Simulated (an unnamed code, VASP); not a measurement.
Given: the input of a run of VASP 6.6.1 on Os.

POSCAR

```
Os
1.0
    2.7877234178      0.0000000000      0.0000000000
   -1.3938617089      2.4142392985      0.0000000000
    0.0000000000      0.0000000000      4.4044215090
Os
2
Direct
    0.6666666667      0.3333333333      0.7500000000
    0.3333333333      0.6666666667      0.2500000000
```

The input INCAR.step1:

```
PREC     = Accurate       # precision mode
ENCUT    = 520            # plane-wave cutoff, eV
ISMEAR   = -1             # smearing method
SIGMA    = 0.05           # smearing width, eV
LREAL    = False          # projectors in reciprocal space
LASPH    = True           # aspherical terms in the spheres
NELM     = 60             # most SCF steps
NBANDS   = 15             # bands
GGA      = PE             # functional
ALGO     = Normal         # electronic algorithm
EDIFF    = 1E-4           # SCF threshold, eV
LWAVE    = True           # write WAVECAR
LCHARG   = False          # write CHGCAR
```

The input INCAR.step2:

```
PREC     = Accurate       # precision mode
ENCUT    = 520            # plane-wave cutoff, eV
EDIFF    = 1E-6           # SCF threshold, eV
ISMEAR   = -1             # smearing method
SIGMA    = 0.05           # smearing width, eV
LREAL    = False          # projectors in reciprocal space
LASPH    = True           # aspherical terms in the spheres
NELM     = 60             # most SCF steps
ALGO     = Normal         # electronic algorithm
ISIF     = 2              # what is computed and relaxed
LWAVE    = False          # write WAVECAR
LCHARG   = False          # write CHGCAR
METAGGA  = R2SCAN         # meta-GGA
LMIXTAU  = True         
NBANDS   = 15             # bands
ISTART   = 1
```

KPOINTS

```
regular mesh
0
Gamma
  11 11 6
```

Potentials or basis: VASP PAW PBE potentials, release 64 (Os).

Launch:

```sh
$ cat potpaw_PBE.64/Os/POTCAR > POTCAR
$ cp INCAR.step1 INCAR
$ mpirun -np 1 vasp_std > vasp.out
$ cp INCAR.step2 INCAR
$ mpirun -np 1 vasp_std > vasp.out
```

Task: Set up the same calculation for the unnamed code. Potentials there: unnamed-code PAW.

Result: As run (the cutoff follows the program's own potentials):

Contents of input.yaml:

```yaml
crystal:
  lattice:
    - [2.7877234178, 0.0, 0.0]
    - [-1.3938617089, 2.4142392985, 0.0]
    - [0.0, 0.0, 4.404421509]
  atoms:
    - { symbol: Os, position: [0.6666666667, 0.3333333333, 0.75] }
    - { symbol: Os, position: [0.3333333333, 0.6666666667, 0.25] }
hamiltonian:
  xc: r2scan
  pseudopotentials: { kind: paw }
kpoints:
  mp_grid: { grid: [11, 11, 6] }
scf:
  occupations: { method: fermi_dirac, width: 0.05 }
output:
  forces: true
  stress: true
  eigenvalues: true
```

Potentials or basis: unnamed-code PAW.

Run with:

```sh
$ dft run input.yaml --threads 2 --pin off --max-ram 5632MiB --backend cpu --events-out ev --progress --plain --runs-dir out
```

Both were run:

|  | VASP | unnamed code | unnamed code less VASP |
| --- | --- | --- | --- |
| gap on the k mesh at the Fermi level (eV) | none | none | - |
| pressure (GPa) | -20.4 | -20.9 | -0.47 |
| traceless stress, the component that is largest in VASP (GPa) | -1.41 | -1.39 | +0.026 |

VASP's potentials were made for PBE, not for r2SCAN. A gap of «none» marks a metal or a gap that the smearing closes. VASP's potentials hold 16 valence electrons a cell and the unnamed code's 32, so a difference there can come from the potentials and not from the codes.

Neither program's run includes spin-orbit coupling.

How long it took:

- unnamed code: 2.5 s of wall time on 2 threads of an AMD EPYC 7R13 (Zen 3), started by `dft run input.yaml --threads 2 --pin off --max-ram 5632MiB --backend cpu --events-out ev --progress --plain --runs-dir out`.

Each time is that of a single run on a shared host, so it is rough. A time includes anything else that the run computed. The unnamed code was a development build. These times show the scale of the cost.
